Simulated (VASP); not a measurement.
# Re (P6_3/mmc) in VASP: notebook, part 2 of 2

VASP 6.6.1.

## 5. Single point, PBE

This run uses another cell than the first one, of 12.29 Å³/atom.

Contents of INCAR:

```
PREC = Accurate
ENCUT = 520
EDIFF = 1E-7
ISMEAR = 0
SIGMA = 0.15
LREAL = False
LASPH = True
NELM = 100
ALGO = Fast
ISIF = 2
LWAVE = False
LCHARG = False
GGA = PE
NBANDS = 14
```

Contents of KPOINTS:

```
Automatic mesh
0
Gamma
  18 18 10
```

Contents of POSCAR:

```
Re
1.0
    2.6823000000      0.0000000000      0.0000000000
   -1.3411500000      2.3229399406      0.0000000000
    0.0000000000      0.0000000000      3.9461000000
Re
2
Direct
    0.3333333333      0.6666666667      0.2500000000
    0.6666666667      0.3333333333      0.7500000000
```

Started as:

```sh
$ cat potpaw_PBE.64/Re/POTCAR > POTCAR
$ mpirun -np 1 vasp_std > vasp.out
```

It took 91 s on 1 thread of Intel Xeon 8481C, shared host; peak memory 0.19 GiB.

Results (log left out):

```yaml
Free_energy: -22.9853 eV
Pressure: 115.4 GPa
Band_gap_on_the_k_mesh: zero (bands 7 and 8 overlap by 4.39 eV)
```

Stress tensor (GPa, compression positive):
```
 93.99   0.00   0.00
  0.00  93.99   0.00
  0.00   0.00 158.19
```

Levels at points of the mesh, in eV from the Fermi level:
```tsv
k point	band 4	band 5	band 6	band 7	band 8	band 9	band 10	band 11
(0.00, 0.00, 0.00)	-2.46	-0.96	-0.96	-0.94	-0.94	-0.74	2.48	4.10
(0.50, 0.00, 0.00)	-3.54	-2.11	-0.65	0.12	4.07	5.19	6.45	7.46
(0.00, 0.00, 0.50)	-2.94	-2.94	-2.94	-2.22	-2.22	3.45	3.45	3.45
(0.50, 0.00, 0.50)	-4.83	-0.11	-0.11	1.37	1.37	4.76	4.76	5.96
```

Caveat: the stress differs along the axes, from 94 to 158 GPa; spin-orbit coupling is left out, which moves the levels of the heavy elements.

## 6. Single point, PBE

This run uses another cell than the first one, of 11.87 Å³/atom.

Contents of INCAR:

```
SYSTEM = Re
  PREC = Accurate
  ENCUT = 520
  EDIFF = 1E-6
  ISMEAR = 0
  SIGMA = 0.15
  LREAL = .False.
  LASPH = .True.
  NELM = 80
  ALGO = Normal
  ISIF = 2
  LWAVE = .False.
  LCHARG = .False.
  GGA = PE
  NBANDS = 14
```

Contents of KPOINTS:

```
Automatic mesh
0
Gamma
  18 18 10
  0 0 0
```

Contents of POSCAR:

```
Re
1.0
    2.6361000000      0.0000000000      0.0000000000
   -1.3180500000      2.2829295669      0.0000000000
    0.0000000000      0.0000000000      3.9461000000
Re
2
Direct
    0.3333333333      0.6666666667      0.2500000000
    0.6666666667      0.3333333333      0.7500000000
```

Potentials or basis: VASP PAW PBE potentials, release 64 (Re).

Started as:

```sh
$ cat potpaw_PBE.64/Re/POTCAR > POTCAR
$ mpirun -np 1 vasp_std > vasp.out
```

OUTCAR:

```text
SYSTEM = Re
   PREC = Accurate
   ENCUT = 520
   EDIFF = 1E-6
   ISMEAR = 0
   LREAL = .False.
   LASPH = .True.
   NELM = 80
   ISIF = 2
   GGA = PE

 ion  position               nearest neighbor table
   1  0.333  0.667  0.250-   2 2.49   2 2.49   2 2.49   2 2.49   2 2.49   2 2.49
   2  0.667  0.333  0.750-   1 2.49   1 2.49   1 2.49   1 2.49   1 2.49   1 2.49

  LATTYP: Found a hexagonal cell.
 ALAT       =     2.6361000000
 C/A-ratio  =     1.4969462463

  Lattice vectors:

 A1 = (   2.6361000000,   0.0000000000,   0.0000000000)
 A2 = (  -1.3180500000,   2.2829295669,   0.0000000000)
 A3 = (   0.0000000000,   0.0000000000,   3.9461000000)

Analysis of symmetry for initial positions (statically):
=====================================================================
 Subroutine PRICEL returns:
 Original cell was already a primitive cell.

 Routine SETGRP: Setting up the symmetry group for a
 hexagonal supercell.

 Subroutine GETGRP returns: Found 24 space group operations
 (whereof 12 operations were pure point group operations)
 out of a pool of 24 trial point group operations.

The static configuration has the point symmetry D_3d.
 The point group associated with its full space group is D_6h.

Analysis of symmetry for dynamics (positions and initial velocities):
=====================================================================
 Subroutine PRICEL returns:
 Original cell was already a primitive cell.

 Routine SETGRP: Setting up the symmetry group for a
 hexagonal supercell.

 Subroutine GETGRP returns: Found 24 space group operations
 (whereof 12 operations were pure point group operations)
 out of a pool of 24 trial point group operations.

The dynamic configuration has the point symmetry D_3d.
 The point group associated with its full space group is D_6h.

 Subroutine INISYM returns: Found 24 space group operations
 (whereof 12 operations are pure point group operations),
 and found     1 'primitive' translations

[... 122 lines left out ...]
   IVDW    =     0    specifies the selected vdW correction
   LEPSILON=     F    determine dielectric tensor
   LRPA    =     F    only Hartree local field effects (RPA)
 non-spin polarized calculation
 Gauss-broadening in eV      SIGMA  =   0.15
  energy-cutoff  :      520.00
  volume of cell :       23.75
 maximum number of plane-waves:       663
 NGX is ok and might be reduce to    20

 number of electron      14.0000001 magnetization

 Free energy of the ion-electron system (eV)
  ---------------------------------------------------
  ext. energy  EPLUGINS =         0.00000000
  ---------------------------------------------------
  free energy    TOTEN  =       -22.41681607 eV

  energy without entropy =      -22.39647106  energy(sigma->0) =      -22.40664356

 E-fermi :  10.8052     XC(G=0): -14.9297

 val. band max:       10.8025318918   @ k =   0.4444   0.1111   0.0000
 cond. band min:      10.8070525804   @ k =   0.2222   0.1111   0.4000
 fundamental gap:      0.0045206886
 Fermi energy:        10.8051794408

 k-point     1 :       0.0000    0.0000    0.0000
  band No.  band energies     occupation
      1      -0.5203      2.00000
      2       2.3228      2.00000
      3       8.2760      2.00000
      4       8.2760      2.00000
      5       9.7491      2.00000
      6       9.7798      2.00000
      7       9.7798      2.00000
      8      10.0217      2.00000
      9      10.0217      2.00000
     10      13.2506      0.00000
     11      15.1021      0.00000
     12      15.1021      0.00000
     13      24.3519      0.00000
     14      24.7742      0.00000
[... 377 lines left out ...]
      1       3.2633      2.00000
      2       3.9846      2.00000
      3       4.0775      2.00000
      4       7.4198      2.00000
      5       7.9807      2.00000
      6       9.8161      2.00000
      7      10.6054      1.94036
      8      15.2444      0.00000
      9      15.4459      0.00000
     10      17.2063      0.00000
     11      17.8893      0.00000
     12      21.0898      0.00000
     13      23.5398      0.00000
     14      24.0292      0.00000

 [... further k-points ...]

------------------------ aborting loop because EDIFF is reached ----------------------------------------

  FORCE on cell =-STRESS in cart. coord.  units (eV):
  Direction    XX          YY          ZZ          XY          YZ          ZX
  --------------------------------------------------------------------------------------
  -------------------------------------------------------------------------------------
  Total       18.3496348     18.3496348     27.3740227     -0.0000000     -0.0000000      0.0000000
  in kB     1237.9854137   1237.9854136   1846.8291692     -0.0000000     -0.0000000      0.0000000
  external PRESSURE =    1440.9333322 kB  Pullay stress =       0.0000000 kB

 VOLUME and BASIS-vectors are now :
 -----------------------------------------------------------------------------
  energy-cutoff  :      520.00
  volume of cell :       23.75
      direct lattice vectors                 reciprocal lattice vectors
     2.636100000  0.000000000  0.000000000     0.379348280  0.219016831  0.000000000
    -1.318050000  2.282929567  0.000000000     0.000000000  0.438033663  0.000000000
     0.000000000  0.000000000  3.946100000     0.000000000  0.000000000  0.253414764

 POSITION                                       TOTAL-FORCE (eV/Angst)
 -----------------------------------------------------------------------------------
     -0.00000      1.52195      0.98652        -0.000000      0.000000      0.000000
      1.31805      0.76098      2.95958         0.000000     -0.000000      0.000000
 -----------------------------------------------------------------------------------
    total drift:                                0.000000     -0.000000     -0.000000

  FREE ENERGIE OF THE ION-ELECTRON SYSTEM (eV)
  ---------------------------------------------------
  free  energy   TOTEN  =       -22.4168160726 eV

  energy  without entropy=      -22.3964710555  energy(sigma->0) =      -22.40664356
```

Wall time 69 s (1 thread of Intel Xeon (Emerald Rapids), shared host); peak memory 0.18 GiB.

Results:

| Quantity | Value |
| --- | --- |
| Free energy | -22.4168 eV |
| Pressure | 144.1 GPa |
| Band gap on the k mesh | zero (bands 7 and 8 overlap by 4.79 eV) |

Caveat: the stress differs along the axes, from 124 to 185 GPa; spin-orbit coupling is left out, which moves the levels of the heavy elements.

## 7. The runs side by side

| cell | gap on the mesh (eV) | pressure (GPa) |
| --- | --- | --- |
| a = 2.821, b = 2.821, c = 3.946 Å, angles 90.0, 90.0, 120.0°, 2 atoms | none | 50.9 |
| a = 2.636, b = 2.636, c = 4.125 Å, angles 90.0, 90.0, 120.0°, 2 atoms | none | 104.0 |
| a = 2.729, b = 2.729, c = 4.125 Å, angles 90.0, 90.0, 120.0°, 2 atoms | none | 57.8 |
| a = 2.682, b = 2.682, c = 3.946 Å, angles 90.0, 90.0, 120.0°, 2 atoms | none | 115.4 |
| a = 2.636, b = 2.636, c = 3.946 Å, angles 90.0, 90.0, 120.0°, 2 atoms | none | 144.1 |

Alike in all rows: task single point; level PBE; potentials or basis VASP PAW PBE potentials, release 64 (Re); no spin polarisation; k mesh 18 × 18 × 10; cutoff (eV) 520; smearing gaussian 0.15 eV.

Caveats: spin-orbit coupling is left out, which moves the levels of the heavy elements; the stress differs along the axes, from 30 to 93 GPa (at least some runs); the stress differs along the axes, from 96 to 120 GPa (at least some runs); the stress differs along the axes, from 45 to 84 GPa (at least some runs); the stress differs along the axes, from 94 to 158 GPa (at least some runs); the stress differs along the axes, from 124 to 185 GPa (at least some runs).

Absolute energies hang on the potentials; compare differences alone.
